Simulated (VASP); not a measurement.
# Be in VASP: a series of runs

Be is run at these levels: PBEsol; tasks: single point.

Everything below comes from runs of VASP 6.6.1. Logs are shortened: lines on timing, memory, paths and dates and some standing lists are left out, and cuts for length are marked.

### 1 The cell of the first run

The cell holds a slab with vacuum, 6 atoms: a = 2.258 Å, b = 2.258 Å, c = 24.878 Å, α = 90.00°, β = 90.00°, γ = 60.00°.

### 2 Single point, PBEsol

File INCAR:

```
SYSTEM = Be
ALGO     = Normal         ! electronic algorithm
DIPOL    = 0.5 0.5 0.500
EDIFF    = 1E-6           ! SCF threshold, eV
ENCUT    = 520            ! plane-wave cutoff, eV
GGA      = PS             ! functional
GGA_COMPAT= .FALSE.      
IDIPOL   = 3            
ISIF     = 2              ! what is computed and relaxed
ISMEAR   = -1             ! smearing method
LASPH    = .TRUE.         ! aspherical terms in the spheres
LCHARG   = .FALSE.        ! write CHGCAR
LDIPOL   = .TRUE.       
LREAL    = .FALSE.        ! projectors in reciprocal space
LWAVE    = .FALSE.        ! write WAVECAR
NBANDS   = 15             ! bands
NELM     = 120            ! most SCF steps
NELMDL   = -8           
PREC     = Accurate       ! precision mode
SIGMA    = 0.03           ! smearing width, eV
```

File KPOINTS:

```
k-points
0
G
  17 17 1
  0 0 0
```

File POSCAR:

```
Be
1.0
    2.2575068440      0.0000000000      0.0000000000
    1.1287534220      1.9550582760      0.0000000000
    0.0000000000      0.0000000000     24.8780771680
Be
6
Direct
    0.6666666667      0.6666666667      0.3215682605
    0.0000000000      0.0000000000      0.3929409563
    0.6666666667      0.6666666667      0.4643136521
    0.0000000000      0.0000000000      0.5356863479
    0.6666666667      0.6666666667      0.6070590437
    0.0000000000      0.0000000000      0.6784317395
```

Potentials or basis: VASP PAW PBE potentials, release 64 (Be).

Command:

```sh
cat potpaw_PBE.64/Be/POTCAR > POTCAR
mpirun -np 1 vasp_std > vasp.out
```

OUTCAR:

```text
SYSTEM = Be
   EDIFF = 1E-6
   ENCUT = 520
   GGA = PS
   ISIF = 2
   ISMEAR = -1
   LASPH = .TRUE.
   LREAL = .FALSE.
   NELM = 120
   NELMDL = -8
   PREC = Accurate

 ion  position               nearest neighbor table
   1  0.667  0.667  0.322-   2 2.20   2 2.20   2 2.20
   2  0.000  0.000  0.393-   1 2.20   3 2.20   1 2.20   3 2.20   1 2.20   3 2.20
   3  0.667  0.667  0.464-   4 2.20   2 2.20   4 2.20   2 2.20   4 2.20   2 2.20
   4  0.000  0.000  0.536-   3 2.20   5 2.20   3 2.20   5 2.20   3 2.20   5 2.20
   5  0.667  0.667  0.607-   4 2.20   6 2.20   4 2.20   6 2.20   4 2.20   6 2.20
   6  0.000  0.000  0.678-   5 2.20   5 2.20   5 2.20

  LATTYP: Found a hexagonal cell.
 ALAT       =     2.2575068439
 C/A-ratio  =    11.0201558127

  Lattice vectors:

 A1 = (  -1.1287534220,  -1.9550582760,   0.0000000000)
 A2 = (   2.2575068440,   0.0000000000,   0.0000000000)
 A3 = (   0.0000000000,   0.0000000000,  24.8780771680)

Analysis of symmetry for initial positions (statically):
=====================================================================
 Subroutine PRICEL returns:
 Original cell was already a primitive cell.

 Routine SETGRP: Setting up the symmetry group for a
 hexagonal supercell.

 Subroutine GETGRP returns: Found 12 space group operations
 (whereof  6 operations were pure point group operations)
 out of a pool of 24 trial point group operations.

The static configuration has the point symmetry C_3v.
 The point group associated with its full space group is D_3d.

Analysis of symmetry for dynamics (positions and initial velocities):
=====================================================================
 Subroutine PRICEL returns:
 Original cell was already a primitive cell.

 Routine SETGRP: Setting up the symmetry group for a
 hexagonal supercell.

 Subroutine GETGRP returns: Found 12 space group operations
 (whereof  6 operations were pure point group operations)
 out of a pool of 24 trial point group operations.

The dynamic configuration has the point symmetry C_3v.
 The point group associated with its full space group is D_3d.

 Subroutine INISYM returns: Found 12 space group operations
 (whereof  6 operations are pure point group operations),
 and found     1 'primitive' translations

----------------------------------------------------------------------------------------

                                     Primitive cell

  volume of cell :     109.8008

[... 119 lines left out ...]
  Thomas-Fermi vector in A             =   1.886487
   LORBIT       =      0    0 simple, 1 ext, 2 COOP (PROOUT), +10 PAW based schemes
   GGA     = PS    functional components
   LHFCALC =     F    Hartree Fock is set to
   AEXX    =    0.0000 exact exchange contribution
   IVDW    =     0    specifies the selected vdW correction
   LEPSILON=     F    determine dielectric tensor
   LRPA    =     F    only Hartree local field effects (RPA)
 non-spin polarized calculation
  energy-cutoff  :      520.00
  volume of cell :      109.80
 maximum number of plane-waves:      2982
 NGX is ok and might be reduce to    18

 dipolmoment           0.000000      0.000000     -0.000000 electrons x Angstroem

 number of electron      12.0000000 magnetization

 dipolmoment           0.000000      0.000000      0.000000 electrons x Angstroem

 Free energy of the ion-electron system (eV)
  ---------------------------------------------------
  ext. energy  EPLUGINS =         0.00000000
  ---------------------------------------------------
  free energy    TOTEN  =       -22.90979592 eV

  energy without entropy =      -22.90664453  energy(sigma->0) =      -22.90822022

 E-fermi :  -0.2854     XC(G=0):  -5.3519

 val. band max:       -0.2947913734   @ k =   0.2941   0.1176   0.0000
 cond. band min:      -0.0774051129   @ k =   0.4118   0.1176   0.0000
 fundamental gap:      0.2173862605
 Fermi energy:        -0.2854023717

 k-point     1 :       0.0000    0.0000    0.0000
  band No.  band energies     occupation
      1     -10.9975      2.00000
      2     -10.1642      2.00000
      3      -9.0686      2.00000
      4      -7.6104      2.00000
      5      -5.8886      2.00000
      6      -3.0567      2.00000
      7      -2.6122      2.00000
      8       2.7721      0.00000
      9       4.3434      0.00000
     10       5.0281      0.00000
     11       5.4254      0.00000
     12       6.7891      0.00000
     13       6.9731      0.00000
     14       9.0856      0.00000
[... 401 lines left out ...]
      2      -7.4645      2.00000
      3      -6.3610      2.00000
      4      -4.8808      2.00000
      5      -3.0523      2.00000
      6      -0.4572      1.99350
      7       0.6619      0.00000
      8       3.9267      0.00000
      9       6.2963      0.00000
     10       6.6416      0.00000
     11       7.4185      0.00000
     12       8.0280      0.00000
     13       8.2864      0.00000
     14       8.6240      0.00000
     15       8.9699      0.00000

 [... further k-points ...]

------------------------ aborting loop because EDIFF is reached ----------------------------------------

 vacuum level on the upper side and lower side of the slab       (xc-potential included)        -0.260        -0.260

  FORCE on cell =-STRESS in cart. coord.  units (eV):
  Direction    XX          YY          ZZ          XY          YZ          ZX
  --------------------------------------------------------------------------------------
  -------------------------------------------------------------------------------------
  Total       -1.5755260     -1.5755260      1.5128699     -0.0000000      0.0000000      0.0000000
  in kB      -22.9895550    -22.9895550     22.0752971     -0.0000000      0.0000000      0.0000000
  external PRESSURE =      -7.9679376 kB  Pullay stress =       0.0000000 kB

 VOLUME and BASIS-vectors are now :
 -----------------------------------------------------------------------------
  energy-cutoff  :      520.00
  volume of cell :      109.80
      direct lattice vectors                 reciprocal lattice vectors
     2.257506844  0.000000000  0.000000000     0.442966542 -0.255746852  0.000000000
     1.128753422  1.955058276  0.000000000     0.000000000  0.511493704  0.000000000
     0.000000000  0.000000000 24.878077168     0.000000000  0.000000000  0.040196033

 POSITION                                       TOTAL-FORCE (eV/Angst)
 -----------------------------------------------------------------------------------
      2.25751      1.30337      8.00000        -0.000000      0.000000     -0.207799
      0.00000      0.00000      9.77562         0.000000     -0.000000      0.067683
      2.25751      1.30337     11.55123        -0.000000     -0.000000     -0.016628
      0.00000      0.00000     13.32685         0.000000      0.000000      0.016628
      2.25751      1.30337     15.10246         0.000000      0.000000     -0.067683
      0.00000      0.00000     16.87808        -0.000000      0.000000      0.207799
 -----------------------------------------------------------------------------------
    total drift:                                0.000000      0.000000     -0.000000

  FREE ENERGIE OF THE ION-ELECTRON SYSTEM (eV)
  ---------------------------------------------------
  free  energy   TOTEN  =       -22.9097959181 eV

  energy  without entropy=      -22.9066445275  energy(sigma->0) =      -22.90822022

 vacuum level on the upper side and lower side of the slab         5.048         5.048
```

OSZICAR:

```text
N       E                     dE             d eps       ncg     rms          rms(c)
DAV:   1     0.227242554457E+02    0.22724E+02   -0.45654E+03   990   0.612E+02
DAV:   2    -0.219469946099E+02   -0.44671E+02   -0.41888E+02  1381   0.123E+02
DAV:   3    -0.236564705113E+02   -0.17095E+01   -0.16624E+01  1389   0.215E+01
[... 14 lines left out ...]
DAV:  18    -0.229096296899E+02   -0.65704E-04   -0.19697E-05  1109   0.140E-02    0.247E-03
DAV:  19    -0.229096923814E+02   -0.62691E-04   -0.21008E-06  1064   0.538E-03    0.161E-03
DAV:  20    -0.229097677801E+02   -0.75399E-04   -0.42998E-06  1057   0.589E-03    0.970E-04
DAV:  21    -0.229097950887E+02   -0.27309E-04   -0.14487E-06   985   0.312E-03    0.238E-04
DAV:  22    -0.229097959181E+02   -0.82941E-06   -0.20371E-08   955   0.618E-04
   1 F= -.22909796E+02 E0= -.22908220E+02  d E =-.315139E-02
```

stdout:

```text
POSCAR found type information on POSCAR Be
 POSCAR found :  1 types and       6 ions
 scaLAPACK will be used
 -----------------------------------------------------------------------------
|                                                                             |
|                                                                             |
|     You enforced a specific xc type in the INCAR file but a different       |
|     I HOPE YOU KNOW WHAT YOU ARE DOING!                                     |
|                                                                             |
 -----------------------------------------------------------------------------

 LDA part: xc-table for (Slater+PW92), standard interpolation
 POSCAR, INCAR and KPOINTS ok, starting setup
 FFT: planning ... GRIDC
 FFT: planning ... GRID_SOFT
 FFT: planning ... GRID
 WAVECAR not read
 entering main loop
```

Wall time 91 s (1 thread of Intel Xeon 8481C, shared host); peak memory 0.24 GiB.

Results:

```
Free energy            : -22.9098 eV
Largest force          : 0.208 eV/Å
Band gap on the k mesh : zero (bands 6 and 7 overlap by 3.21 eV)
```

Forces on the atoms (eV/Å):
```
Be   0.000  0.000 -0.208
Be   0.000  0.000  0.068
Be   0.000  0.000 -0.017
Be   0.000  0.000  0.017
Be   0.000  0.000 -0.068
Be   0.000  0.000  0.208
```

Levels at points of the mesh, in eV from the Fermi level:
| k point | band 4 | band 5 | band 6 | band 7 | band 8 | band 9 |
| --- | --- | --- | --- | --- | --- | --- |
| (0.00, 0.00, 0.00) | -7.32 | -5.60 | -2.77 | -2.33 | 3.06 | 4.63 |

Caveat: the PAW data sets were made with another functional, which shifts forces and pressure a little.

### 3 Single point, PBEsol

File INCAR:

```
PREC = Accurate
ENCUT = 520
EDIFF = 1E-6
ISMEAR = 1
SIGMA = 0.1
LREAL = F
LASPH = T
NELM = 120
ALGO = Normal
ISIF = 2
LWAVE = F
LCHARG = F
LDIPOL = T
IDIPOL = 3
DIPOL = 0.5 0.5 0.500
GGA = PS
NBANDS = 12
GGA_COMPAT = F
NELMDL = -8
```

File KPOINTS:

```
Automatic mesh
0
Gamma
  17 17 1
```

File POSCAR:

```
Be
1.0
    2.2575068440      0.0000000000      0.0000000000
    1.1287534220      1.9550582760      0.0000000000
    0.0000000000      0.0000000000     21.3268463010
Be
4
Direct
    0.6666666667      0.6666666667      0.3751140646
    0.0000000000      0.0000000000      0.4583713549
    0.6666666667      0.6666666667      0.5416286451
    0.0000000000      0.0000000000      0.6248859354
```

Potentials or basis: VASP PAW PBE potentials, release 64 (Be).

Command:

```sh
cat potpaw_PBE.64/Be/POTCAR > POTCAR
mpirun -np 1 vasp_std > vasp.out
```

Run time: 1.8 min. Hardware: 1 thread of Intel Xeon 8481C, shared host; peak memory 0.21 GiB.

The run converged. Its results:

```yaml
Free_energy: -14.9121 eV
Largest_force: 0.211 eV/Å
Band_gap_on_the_k_mesh: zero (bands 4 and 5 overlap by 2.79 eV)
```

Forces on the atoms (eV/Å):
```
Be   0.000  0.000 -0.211
Be   0.000  0.000  0.085
Be   0.000  0.000 -0.085
Be   0.000  0.000  0.211
```

Levels at points of the mesh, in eV from the Fermi level:
| k point | band 2 | band 3 | band 4 | band 5 | band 6 | band 7 |
| --- | --- | --- | --- | --- | --- | --- |
| (0.00, 0.00, 0.00) | -8.74 | -6.56 | -3.17 | -2.07 | 3.84 | 4.85 |

Caveat: the PAW data sets were made with another functional, which shifts forces and pressure a little.

The gap in the log of VASP goes by the Fermi energy; the results here count the filled bands.